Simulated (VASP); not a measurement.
# WS2 (P6_3/mmc) in VASP: settings compared

The runs below take WS2 through single point, relaxation of cell and atoms, with PBE, PBEsol+D3(BJ), PBEsol.

Everything below comes from runs of VASP 6.6.1. Logs are shortened: lines on timing, memory, paths and dates and some standing lists are left out, and cuts for length are marked.

## (1) The cell of the first run

The structure is hexagonal, space group P6_3/mmc (No. 194). The conventional cell has a = 3.188 Å, b = 3.188 Å, c = 14.855 Å, α = 90.00°, β = 90.00°, γ = 120.00°. Within 3.2 Å of W (site symmetry -6m2) lie 6 S at 2.42 Å and 6 W at 3.19 Å. S (site symmetry 3m) has 3 W at 2.42 Å and 7 S at 3.14 to 3.19 Å within 3.2 Å.

## (2) Single point, PBE

Input file INCAR:

```
SYSTEM = WS2
PREC = Accurate ; ENCUT = 520
EDIFF = 1E-6 ; ISMEAR = -1
SIGMA = 0.05 ; LREAL = .FALSE.
LASPH = .TRUE. ; NELM = 60
ALGO = Normal ; ISIF = 2
LWAVE = .FALSE. ; LCHARG = .FALSE.
GGA = PE ; NBANDS = 35
```

Input file KPOINTS:

```
Automatic mesh
0
G
  10 10 3
  0 0 0
```

Input file POSCAR:

```
WS2
1.0
    3.1877424730      0.0000000000      0.0000000000
   -1.5938712365      2.7606659624      0.0000000000
    0.0000000000      0.0000000000     14.8551577480
W S
2 4
Direct
    0.6666666667      0.3333333333      0.7500000000
    0.3333333333      0.6666666667      0.2500000000
    0.6666666667      0.3333333333      0.3557595630
    0.3333333333      0.6666666667      0.8557595630
    0.6666666667      0.3333333333      0.1442404370
    0.3333333333      0.6666666667      0.6442404370
```

Potentials or basis: VASP PAW PBE potentials, release 64 (W_sv, S).

Command:

```console
$ cat potpaw_PBE.64/W_sv/POTCAR potpaw_PBE.64/S/POTCAR > POTCAR
$ mpirun -np 1 vasp_std > vasp.out
```

OUTCAR:

```text
SYSTEM = WS2
   PREC = Accurate
   ENCUT = 520
   EDIFF = 1E-6
   ISMEAR = -1
   LREAL = .FALSE.
   LASPH = .TRUE.
   NELM = 60
   ISIF = 2
   GGA = PE

 ion  position               nearest neighbor table
   1  0.667  0.333  0.750-   4 2.42   6 2.42   4 2.42   6 2.42   4 2.42   6 2.42
   2  0.333  0.667  0.250-   3 2.42   5 2.42   3 2.42   5 2.42   3 2.42   5 2.42
   3  0.667  0.333  0.356-   2 2.42   2 2.42   2 2.42
   4  0.333  0.667  0.856-   1 2.42   1 2.42   1 2.42
   5  0.667  0.333  0.144-   2 2.42   2 2.42   2 2.42
   6  0.333  0.667  0.644-   1 2.42   1 2.42   1 2.42

  LATTYP: Found a hexagonal cell.
 ALAT       =     3.1877424730
 C/A-ratio  =     4.6600871538

  Lattice vectors:

 A1 = (   3.1877424730,   0.0000000000,   0.0000000000)
 A2 = (  -1.5938712365,   2.7606659624,   0.0000000000)
 A3 = (   0.0000000000,   0.0000000000,  14.8551577480)

Analysis of symmetry for initial positions (statically):
=====================================================================
 Subroutine PRICEL returns:
 Original cell was already a primitive cell.

 Routine SETGRP: Setting up the symmetry group for a
 hexagonal supercell.

 Subroutine GETGRP returns: Found 24 space group operations
 (whereof 12 operations were pure point group operations)
 out of a pool of 24 trial point group operations.

The static configuration has the point symmetry D_3d.
 The point group associated with its full space group is D_6h.

Analysis of symmetry for dynamics (positions and initial velocities):
=====================================================================
 Subroutine PRICEL returns:
 Original cell was already a primitive cell.

 Routine SETGRP: Setting up the symmetry group for a
 hexagonal supercell.

 Subroutine GETGRP returns: Found 24 space group operations
 (whereof 12 operations were pure point group operations)
 out of a pool of 24 trial point group operations.

The dynamic configuration has the point symmetry D_3d.
 The point group associated with its full space group is D_6h.

 Subroutine INISYM returns: Found 24 space group operations
 (whereof 12 operations are pure point group operations),
 and found     1 'primitive' translations

----------------------------------------------------------------------------------------

                                     Primitive cell
[... 92 lines left out ...]
   ICHARG =      2    charge: 1-file 2-atom 10-const
   ISPIN  =      1    spin polarized calculation?
   LNONCOLLINEAR =      F non collinear calculations
   LSORBIT =      F    spin-orbit coupling
   LASPH  =      T    aspherical Exc in radial PAW
   ENCUT  =  520.0 eV  38.22 Ry    6.18 a.u.   5.93  5.93 27.62*2*pi/ulx,y,z
   NELM   =     60;   NELMIN=  2; NELMDL= -5     # of ELM steps
   EDIFF  = 0.1E-05   stopping-criterion for ELM
   LREAL  =      F    real-space projection
[... 7 lines left out ...]
   TEBEG  =    0.0;   TEEND  =   0.0 temperature during run
   PSTRESS=    0.0 pullay stress
   NELECT =      52.0000    total number of electrons
   NUPDOWN=      -1.0000    fix difference up-down
   EMIN   =  10.00;   EMAX   =-10.00  energy-range for DOS
   EFERMI =   0.00;   METHOD = LEGACY
   ISMEAR =    -1;   SIGMA  =   0.05  broadening in eV -4-tet -1-fermi 0-gaus
   EFERMI_NEDOS =   21; number of points for ismear=-14 and -15
   IALGO  =     38    algorithm
   IMIX   =      4    mixing-type and parameters
     AMIX     =   0.40;   BMIX     =  1.00
     AMIX_MAG =   1.60;   BMIX_MAG =  1.00
  volume/ion in A,a.u.               =      21.79       147.03
  Fermi-wavevector in a.u.,A,eV,Ry     =   1.203976  2.275185 19.722436  1.449558
  Thomas-Fermi vector in A             =   2.339714
   LORBIT       =      0    0 simple, 1 ext, 2 COOP (PROOUT), +10 PAW based schemes
   GGA     = PE    functional components
   LHFCALC =     F    Hartree Fock is set to
   AEXX    =    0.0000 exact exchange contribution
   IVDW    =     0    specifies the selected vdW correction
   LEPSILON=     F    determine dielectric tensor
   LRPA    =     F    only Hartree local field effects (RPA)
 non-spin polarized calculation
  energy-cutoff  :      520.00
  volume of cell :      130.73
 maximum number of plane-waves:      3560
 NGX is ok and might be reduce to    24
   NGX = 11   NGY = 11   NGZ = 55

 number of electron      52.0000001 magnetization

 Free energy of the ion-electron system (eV)
  ---------------------------------------------------
  ext. energy  EPLUGINS =         0.00000000
  ---------------------------------------------------
  free energy    TOTEN  =       -47.36412447 eV

  energy without entropy =      -47.36412447  energy(sigma->0) =      -47.36412447

 E-fermi :   5.5092     XC(G=0):  -9.5018

 val. band max:        4.6923777030   @ k =   0.0000   0.0000   0.0000
 cond. band min:       6.4767278474   @ k =   0.2000   0.1000   0.0000
 fundamental gap:      1.7843501444
 Fermi energy:         5.5091851230

 k-point     1 :       0.0000    0.0000    0.0000
  band No.  band energies     occupation
      1     -69.5221      2.00000
      2     -69.5220      2.00000
      3     -33.7500      2.00000
      4     -33.7500      2.00000
      5     -33.6062      2.00000
      6     -33.6062      2.00000
[... 901 lines left out ...]
     34       9.0514      0.00000
     35      10.0777      0.00000

 [... further k-points ...]

------------------------ aborting loop because EDIFF is reached ----------------------------------------

  FORCE on cell =-STRESS in cart. coord.  units (eV):
  Direction    XX          YY          ZZ          XY          YZ          ZX
  --------------------------------------------------------------------------------------
  -------------------------------------------------------------------------------------
  Total       -0.0265831     -0.0265831     -0.0324191     -0.0000000      0.0000000      0.0000000
  in kB       -0.3257936     -0.3257936     -0.3973165     -0.0000000      0.0000000      0.0000000
  external PRESSURE =      -0.3496346 kB  Pullay stress =       0.0000000 kB

 VOLUME and BASIS-vectors are now :
 -----------------------------------------------------------------------------
  energy-cutoff  :      520.00
  volume of cell :      130.73
      direct lattice vectors                 reciprocal lattice vectors
     3.187742473  0.000000000  0.000000000     0.313701627  0.181115719  0.000000000
    -1.593871237  2.760665962  0.000000000     0.000000000  0.362231437  0.000000000
     0.000000000  0.000000000 14.855157748     0.000000000  0.000000000  0.067316687

 POSITION                                       TOTAL-FORCE (eV/Angst)
 -----------------------------------------------------------------------------------
      1.59387      0.92022     11.14137         0.000000      0.000000      0.000000
     -0.00000      1.84044      3.71379        -0.000000     -0.000000      0.000000
      1.59387      0.92022      5.28486        -0.000000      0.000000      0.002691
     -0.00000      1.84044     12.71244         0.000000     -0.000000      0.002691
      1.59387      0.92022      2.14271        -0.000000     -0.000000     -0.002691
     -0.00000      1.84044      9.57029         0.000000     -0.000000     -0.002691
 -----------------------------------------------------------------------------------
    total drift:                               -0.000000      0.000000     -0.000000

  FREE ENERGIE OF THE ION-ELECTRON SYSTEM (eV)
  ---------------------------------------------------
  free  energy   TOTEN  =       -47.3641244699 eV

  energy  without entropy=      -47.3641244679  energy(sigma->0) =      -47.36412447
```

stdout:

```text
POSCAR found type information on POSCAR W S
 POSCAR found :  2 types and       6 ions
 scaLAPACK will be used
 LDA part: xc-table for (Slater+PW92), standard interpolation
 POSCAR, INCAR and KPOINTS ok, starting setup
 FFT: planning ... GRIDC
 FFT: planning ... GRID_SOFT
 FFT: planning ... GRID
 WAVECAR not read
 entering main loop
```

It took 3.4 min on 1 thread of Intel Xeon 8259CL, shared host; peak memory 0.3 GiB.

Results:

```
Free energy            : -47.3641 eV
Pressure               : 0.0 GPa
Band gap on the k mesh : 1.78 eV (least direct gap 2.14 eV)
```

Forces in eV/Å, atoms in the order of the input:
```
W    0.000  0.000  0.000
W    0.000  0.000  0.000
S    0.000  0.000  0.003
S    0.000  0.000  0.003
S    0.000  0.000 -0.003
S    0.000  0.000 -0.003
```

Caveat: spin-orbit coupling is left out, which moves the levels of the heavy elements; an odd mesh through Γ misses points on the zone boundary, where band edges can lie; this functional lacks dispersion, which binds the layers, so the pressure and a relaxed spacing across them are unreliable.

## (3) Relaxation of cell and atoms, PBEsol+D3(BJ)

This run uses another cell than the first one, of 18.24 Å³/atom.

Input file INCAR:

```
SYSTEM = WS2
PREC = Accurate
ENCUT = 600
EDIFF = 1E-7
ISMEAR = -1
SIGMA = 0.05
LREAL = .FALSE.
LASPH = .TRUE.
NELM = 60
ALGO = Normal
ISIF = 3
LWAVE = .FALSE.
LCHARG = .FALSE.
GGA = PS
IVDW = 12
IBRION = 2
NSW = 60
EDIFFG = -0.01
```

Input file KPOINTS:

```
regular mesh
0
G
  10 10 3
  0 0 0
```

Input file POSCAR:

```
WS2
1.0
    3.1800000000      0.0000000000      0.0000000000
   -1.5900000000      2.7539607840      0.0000000000
    0.0000000000      0.0000000000     12.5000000000
W S
2 4
Direct
    0.6666666667      0.3333333333      0.7500000000
    0.3333333333      0.6666666667      0.2500000000
    0.6666666667      0.3333333333      0.3750000000
    0.3333333333      0.6666666667      0.8750000000
    0.6666666667      0.3333333333      0.1250000000
    0.3333333333      0.6666666667      0.6250000000
```

Potentials or basis: VASP PAW PBE potentials, release 64 (W_sv, S).

Command:

```console
$ cat potpaw_PBE.64/W_sv/POTCAR potpaw_PBE.64/S/POTCAR > POTCAR
$ mpirun -np 1 vasp_std > vasp.out
```

Wall time 39 min (1 thread of Intel Xeon 8259CL, shared host); peak memory 0.34 GiB.

The run converged. Its results:

```yaml
Free_energy: -52.9484 eV
Relaxed_volume: 16.51 Å³/atom
Relaxed_cell: a = 3.115 Å, b = 3.115 Å, c = 11.789 Å, α = 90.00°, β = 90.00°, γ = 120.00°
Space_group_after_relaxing_to_0.1_Å: P6_3/mmc (No. 194)
Energy_gained_by_relaxing: 29.4 meV/atom
Ionic_steps: 16
Pressure_after_relaxing: 0.0 GPa
Band_gap_on_the_k_mesh: 0.75 eV (least direct gap 2.23 eV)
Dispersion_energy_per_atom: -0.415 eV
```

Stress tensor (GPa, compression positive):
```
 0.08  0.00  0.00
 0.00  0.08  0.00
 0.00  0.00 -0.04
```

The path:
| step | energy change (eV) | largest force (eV/Å) | pressure (GPa) | volume (Å³) |
| --- | --- | --- | --- | --- |
| 1 | 0.0000 | 0.1171 | -5.95 | 109.47 |
| 2 | 0.1895 | 1.8567 | 13.33 | 99.07 |
| 3 | -0.0767 | 0.5117 | -0.11 | 105.70 |
| 4 | -0.1064 | 0.1515 | -0.38 | 104.34 |
| 5 | -0.1066 | 0.1242 | -0.40 | 104.23 |
| 6 | -0.1239 | 0.1537 | 0.03 | 103.18 |
| 7 | -0.1590 | 0.2442 | 1.62 | 100.04 |
| 8 | -0.0879 | 0.3776 | 6.52 | 93.82 |
| 9 | -0.1588 | 0.3509 | 2.72 | 98.94 |
| 10 | -0.1651 | 0.2767 | 2.22 | 98.87 |
| 11 | -0.1753 | 0.0572 | 0.79 | 98.66 |
| 12 | -0.1759 | 0.0097 | 0.36 | 98.59 |
| 13 | -0.1760 | 0.0078 | 0.31 | 98.67 |
| 14 | -0.1764 | 0.0024 | 0.16 | 98.89 |
| 15 | -0.1763 | 0.0081 | -0.14 | 99.34 |
| 16 | -0.1764 | 0.0019 | 0.04 | 99.08 |

Final structure:
```xyz
6
Lattice="3.1152 0.0000 0.0000 -1.5576 2.6978 0.0000 0.0000 0.0000 11.7893" Properties=species:S:1:pos:R:3 pbc="T T T"
W     1.5576    0.8993    8.8420
W     0.0000    1.7985    2.9473
S     1.5576    0.8993    4.5203
S     0.0000    1.7985   10.4150
S     1.5576    0.8993    1.3743
S     0.0000    1.7985    7.2689
```

Levels at points of the mesh, in eV from the valence-band top:
| k point | band 23 | band 24 | band 25 | band 26 | band 27 | band 28 | band 29 | band 30 |
| --- | --- | --- | --- | --- | --- | --- | --- | --- |
| (0.00, 0.00, 0.00) | -2.25 | -1.57 | -1.27 | 0.00 | 2.23 | 2.25 | 2.25 | 2.26 |
| (0.50, 0.00, 0.00) | -2.13 | -1.99 | -1.76 | -1.70 | 2.33 | 2.40 | 2.45 | 2.96 |

Caveat: the PAW data sets were made with another functional, which shifts forces and pressure a little; spin-orbit coupling is left out, which moves the levels of the heavy elements; an odd mesh through Γ misses points on the zone boundary, where band edges can lie.

(Part 1 of 2 ends here.)
